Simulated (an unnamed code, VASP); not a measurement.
# One calculation of InPd, two programs

Contents of POSCAR:

```
InPd
1.0
    0.0000000000      2.7460700000      2.7460700000
    2.7460700000      0.0000000000      2.7460700000
    2.7460700000      2.7460700000      0.0000000000
In Pd
1 1
Direct
    0.0000000000      0.0000000000      0.0000000000
    0.5000000000      0.5000000000      0.5000000000
```

The input INCAR.step1:

```
SYSTEM = InPd
PREC = Accurate
ENCUT = 520
EDIFF = 1E-5
ISMEAR = -1
SIGMA = 0.05
LREAL = .False.
LASPH = .True.
NELM = 100
ALGO = Normal
ISIF = 2
LWAVE = .True.
LCHARG = .False.
GGA = PE
NBANDS = 18
```

INCAR.step2

```
SYSTEM = InPd
PREC = Accurate
ENCUT = 520
EDIFF = 1E-6
ISMEAR = -1
SIGMA = 0.05
LREAL = .False.
LASPH = .True.
NELM = 100
ALGO = Normal
ISIF = 2
LWAVE = .False.
LCHARG = .False.
GGA = PE
LHFCALC = .True.
HFSCREEN = 0.2079
PRECFOCK = Normal
ISTART = 1
NBANDS = 18
```

The input KPOINTS:

```
Automatic mesh
0
Gamma
  4 4 4
  0 0 0
```

input

```
crystal:
  lattice:
    - [0.0, 2.74607, 2.74607]
    - [2.74607, 0.0, 2.74607]
    - [2.74607, 2.74607, 0.0]
  atoms:
    - { symbol: In, position: [0.0, 0.0, 0.0] }
    - { symbol: Pd, position: [0.5, 0.5, 0.5] }
hamiltonian:
  xc: hse06
  pseudopotentials: { kind: paw }
kpoints:
  mp_grid: { grid: [4, 4, 4] }
  band_path:
    path:
      - [[0.0, 0.0, 0.0], [0.5, 0.0, 0.5], [0.5, 0.25, 0.75], [0.375, 0.375, 0.75], [0.0, 0.0, 0.0], [0.5, 0.5, 0.5], [0.625, 0.25, 0.625], [0.5, 0.25, 0.75], [0.5, 0.5, 0.5], [0.375, 0.375, 0.75]]
      - [[0.625, 0.25, 0.625], [0.5, 0.0, 0.5]]
    npoints: 4
scf:
  occupations: { method: fermi_dirac, width: 0.05 }
  n_extra_bands: 6
output:
  forces: true
  stress: true
  eigenvalues: true
  fatbands: false
```

Alike in both runs: functional HSE06; k mesh 4 × 4 × 4; occupations fermi-dirac, width 0.05 eV; no spin polarisation.

|  | VASP | unnamed code |
| --- | --- | --- |
| version | VASP 6.6.1 | unnamed code |
| potentials or method | VASP PAW PBE potentials, release 64 (In_d, Pd) | unnamed-code PAW |
| plane-wave cutoff (eV) | 520 | 420 |
| valence electrons in the cell | 23 | 31 |
| task | single point | band structure |

|  | VASP | unnamed code | unnamed code less VASP |
| --- | --- | --- | --- |
| gap on the k mesh at the Fermi level (eV) | none | none | - |
| pressure (GPa) | -3.8 | -4.0 | -0.18 |

A gap of «none» marks a metal or a gap that the smearing closes. VASP's potentials hold 23 valence electrons a cell and the unnamed code's 31, so a difference there can come from the potentials and not from the codes.

The k mesh is coarse, so the values compare programs but aren't converged.

Time and hardware:

- unnamed code: 34 s of wall time on 1 NVIDIA H100 GPU, with 2 threads of an AMD EPYC 7R13 (Zen 3).

Each time is that of a single run on a host shared with other jobs, which can slow it. A run may also have computed things that aren't shown. The unnamed code was a development build. These times show the scale of the cost.
